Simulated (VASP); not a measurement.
# MgSe (Fm-3m) in VASP: notebook, part 2 of 2

VASP 6.6.1.

### 3 Single point, BLYP (20.86 Å³/atom)

This run uses another cell than the first one, of 20.86 Å³/atom.

Input file INCAR:

```
SYSTEM = MgSe
AGGAC = 1.0 ; AGGAX = 1.0
ALDAC = 0.0 ; ALDAX = 1.0
ALGO = Normal ; EDIFF = 1E-6
ENCUT = 600 ; GGA = B5
GGA_COMPAT = .False. ; ISIF = 2
ISMEAR = 0 ; LASPH = .True.
LCHARG = .False. ; LREAL = .False.
LWAVE = .False. ; NBANDS = 11
NELM = 120 ; PREC = Accurate
SIGMA = 0.05
```

Input file KPOINTS:

```
k-points
0
Gamma
  8 8 8
  0 0 0
```

Input file POSCAR:

```
MgSe
1.0
    0.0000000000      2.7526596432      2.7526596432
    2.7526596432      0.0000000000      2.7526596432
    2.7526596432      2.7526596432      0.0000000000
Mg Se
1 1
Direct
    0.0000000000      0.0000000000      0.0000000000
    0.5000000000      0.5000000000      0.5000000000
```

Potentials or basis: VASP PAW PBE potentials, release 64 (Mg, Se).

The run is started by

```console
cat potpaw_PBE.64/Mg/POTCAR potpaw_PBE.64/Se/POTCAR > POTCAR
mpirun -np 1 vasp_std > vasp.out
```

OUTCAR:

```text
SYSTEM = MgSe
   EDIFF = 1E-6
   ENCUT = 600
   GGA = B5
   ISIF = 2
   ISMEAR = 0
   LASPH = .True.
   LREAL = .False.
   NELM = 120
   PREC = Accurate

 ion  position               nearest neighbor table
   1  0.000  0.000  0.000-   2 2.75   2 2.75   2 2.75   2 2.75   2 2.75   2 2.75
   2  0.500  0.500  0.500-   1 2.75   1 2.75   1 2.75   1 2.75   1 2.75   1 2.75

  LATTYP: Found a face centered cubic cell.
 ALAT       =     5.5053192864

  Lattice vectors:

 A1 = (   0.0000000000,   2.7526596432,   2.7526596432)
 A2 = (   2.7526596432,   0.0000000000,   2.7526596432)
 A3 = (   2.7526596432,   2.7526596432,   0.0000000000)

Analysis of symmetry for initial positions (statically):
=====================================================================
 Subroutine PRICEL returns:
 Original cell was already a primitive cell.

 Routine SETGRP: Setting up the symmetry group for a
 face centered cubic supercell.

 Subroutine GETGRP returns: Found 48 space group operations
 (whereof 48 operations were pure point group operations)
 out of a pool of 48 trial point group operations.

The static configuration has the point symmetry O_h .

[... 171 lines left out ...]
      3       3.3702      2.00000
      4       3.3702      2.00000
      5       5.9371      0.00000
      6      11.0106      0.00000
      7      11.0106      0.00000
      8      11.0106      0.00000
      9      13.3544      0.00000
     10      13.3544      0.00000
     11      14.5135      0.00000
[... 309 lines left out ...]
 k-point    24 :      -0.3750    0.2500    0.1250
  band No.  band energies     occupation
      1      -8.1893      2.00000
      2      -0.8029      2.00000
      3       1.3233      2.00000
      4       2.2506      2.00000
      5       8.1068      0.00000
      6       8.9665      0.00000
      7      11.1524      0.00000
      8      12.5028      0.00000
      9      14.5349      0.00000
     10      15.0037      0.00000
     11      17.6012      0.00000

 [... further k-points ...]

------------------------ aborting loop because EDIFF is reached ----------------------------------------

  FORCE on cell =-STRESS in cart. coord.  units (eV):
  Direction    XX          YY          ZZ          XY          YZ          ZX
  --------------------------------------------------------------------------------------
  -------------------------------------------------------------------------------------
  Total        0.6331410      0.6331410      0.6331410     -0.0000000      0.0000000      0.0000000
  in kB       24.3177559     24.3177559     24.3177559     -0.0000000      0.0000000      0.0000000
  external PRESSURE =      24.3177559 kB  Pullay stress =       0.0000000 kB

 VOLUME and BASIS-vectors are now :
 -----------------------------------------------------------------------------
  energy-cutoff  :      600.00
  volume of cell :       41.71
      direct lattice vectors                 reciprocal lattice vectors
     0.000000000  2.752659643  2.752659643    -0.181642508  0.181642508  0.181642508
     2.752659643  0.000000000  2.752659643     0.181642508 -0.181642508  0.181642508
     2.752659643  2.752659643  0.000000000     0.181642508  0.181642508 -0.181642508

 POSITION                                       TOTAL-FORCE (eV/Angst)
 -----------------------------------------------------------------------------------
      0.00000      0.00000      0.00000         0.000000      0.000000     -0.000000
      2.75266      2.75266      2.75266        -0.000000     -0.000000      0.000000
 -----------------------------------------------------------------------------------
    total drift:                               -0.000000     -0.000000      0.000000

  FREE ENERGIE OF THE ION-ELECTRON SYSTEM (eV)
  ---------------------------------------------------
  free  energy   TOTEN  =        -6.4101448431 eV

  energy  without entropy=       -6.4101448431  energy(sigma->0) =       -6.41014484
```

OSZICAR:

```text
N       E                     dE             d eps       ncg     rms          rms(c)
DAV:   1     0.267214127240E+02    0.26721E+02   -0.36000E+03   654   0.653E+02
DAV:   2    -0.507877232534E+01   -0.31800E+02   -0.29537E+02   810   0.983E+01
DAV:   3    -0.679527012689E+01   -0.17165E+01   -0.17131E+01   786   0.249E+01
DAV:   4    -0.680518649517E+01   -0.99164E-02   -0.99160E-02   706   0.217E+00
DAV:   5    -0.680524909384E+01   -0.62599E-04   -0.62598E-04   798   0.177E-01    0.308E+00
DAV:   6    -0.644824612161E+01    0.35700E+00   -0.73279E-01   695   0.321E+00    0.187E+00
DAV:   7    -0.640760934240E+01    0.40637E-01   -0.27661E-01   734   0.216E+00    0.107E+00
DAV:   8    -0.641042267693E+01   -0.28133E-02   -0.15511E-02   683   0.810E-01    0.396E-01
DAV:   9    -0.641014913425E+01    0.27354E-03   -0.58363E-04   713   0.129E-01    0.185E-01
DAV:  10    -0.641015068410E+01   -0.15499E-05   -0.36649E-04   707   0.832E-02    0.334E-02
DAV:  11    -0.641014449665E+01    0.61875E-05   -0.38291E-05   719   0.281E-02    0.114E-02
DAV:  12    -0.641014484308E+01   -0.34643E-06   -0.15084E-06   668   0.720E-03
   1 F= -.64101448E+01 E0= -.64101448E+01  d E =-.639610E-13
```

stdout:

```text
POSCAR found type information on POSCAR MgSe
 POSCAR found :  2 types and       2 ions
 scaLAPACK will be used
 -----------------------------------------------------------------------------
|                                                                             |
|                                                                             |
|     You enforced a specific xc type in the INCAR file but a different       |
|     I HOPE YOU KNOW WHAT YOU ARE DOING!                                     |
|                                                                             |
 -----------------------------------------------------------------------------

 LDA part: xc-table for (Slater(with rela. corr.)+VWN5), standard interpolation
 POSCAR, INCAR and KPOINTS ok, starting setup
 FFT: planning ... GRIDC
 FFT: planning ... GRID_SOFT
 FFT: planning ... GRID
 WAVECAR not read
 entering main loop
```

Wall time 42 s (1 thread of Intel Xeon 8259CL, shared host); peak memory 0.18 GiB.

Results:

```
Free energy            : -6.4101 eV
Pressure               : 2.4 GPa
Band gap on the k mesh : 1.81 eV (least direct gap 2.57 eV)
```

Caveat: the PAW data sets were made with another functional, which shifts forces and pressure a little. A k mesh can miss the band edges.

### 4 Single point, BLYP (22.16 Å³/atom)

This run uses another cell than the first one, of 22.16 Å³/atom.

Input file INCAR:

```
SYSTEM = MgSe
PREC     = Accurate       ! precision mode
ENCUT    = 600            ! plane-wave cutoff, eV
EDIFF    = 1E-6           ! SCF threshold, eV
ISMEAR   = 0              ! smearing method
SIGMA    = 0.05           ! smearing width, eV
LREAL    = .False.        ! projectors in reciprocal space
LASPH    = .True.         ! aspherical terms in the spheres
NELM     = 120            ! most SCF steps
ALGO     = Normal         ! electronic algorithm
ISIF     = 2              ! what is computed and relaxed
LWAVE    = .False.        ! write WAVECAR
LCHARG   = .False.        ! write CHGCAR
GGA      = B5             ! functional
ALDAX    = 1.0          
AGGAX    = 1.0          
AGGAC    = 1.0          
ALDAC    = 0.0          
NBANDS   = 11             ! bands
GGA_COMPAT= .False.
```

Input file KPOINTS:

```
Automatic mesh
0
Gamma
  8 8 8
  0 0 0
```

Input file POSCAR:

```
MgSe
1.0
    0.0000000000      2.8088518191      2.8088518191
    2.8088518191      0.0000000000      2.8088518191
    2.8088518191      2.8088518191      0.0000000000
Mg Se
1 1
Direct
    0.0000000000      0.0000000000      0.0000000000
    0.5000000000      0.5000000000      0.5000000000
```

The run is started by

```console
cat potpaw_PBE.64/Mg/POTCAR potpaw_PBE.64/Se/POTCAR > POTCAR
mpirun -np 1 vasp_std > vasp.out
```

It took 44 s on 1 thread of Intel Xeon 8259CL, shared host; peak memory 0.18 GiB.

It converged, with:

* Free energy: -6.4199 eV
* Pressure: -1.1 GPa
* Band gap on the k mesh: 1.69 eV (least direct gap 2.18 eV)

Levels at points of the mesh, in eV from the valence-band top:
| k point | band 1 | band 2 | band 3 | band 4 | band 5 | band 6 | band 7 | band 8 | band 9 |
| --- | --- | --- | --- | --- | --- | --- | --- | --- | --- |
| (0.00, 0.00, 0.00) | -12.44 | 0.00 | 0.00 | 0.00 | 2.18 | 7.65 | 7.65 | 7.65 | 9.87 |
| (0.50, 0.00, 0.00) | -11.54 | -4.37 | -0.47 | -0.47 | 4.01 | 6.10 | 6.10 | 7.87 | 11.25 |
| (0.50, 0.50, 0.00) | -11.29 | -3.67 | -1.53 | -1.53 | 1.69 | 4.55 | 11.13 | 11.47 | 11.47 |

Caveat: the PAW data sets were made with another functional, which shifts forces and pressure a little.

### 5 Overview

| cell | gap on the mesh (eV) | pressure (GPa) |
| --- | --- | --- |
| a = 3.920 Å, angles 60.0°, 2 atoms | 1.77 | 1.1 |
| a = 3.893 Å, angles 60.0°, 2 atoms | 1.81 | 2.4 |
| a = 3.972 Å, angles 60.0°, 2 atoms | 1.69 | -1.1 |

Alike in all rows: task single point; level BLYP; potentials or basis VASP PAW PBE potentials, release 64 (Mg, Se); no spin polarisation; k mesh 8 × 8 × 8; cutoff (eV) 600; smearing gaussian 0.05 eV.

Caveats: the PAW data sets were made with another functional, which shifts forces and pressure a little.

Absolute energies hang on the potentials; compare differences alone.
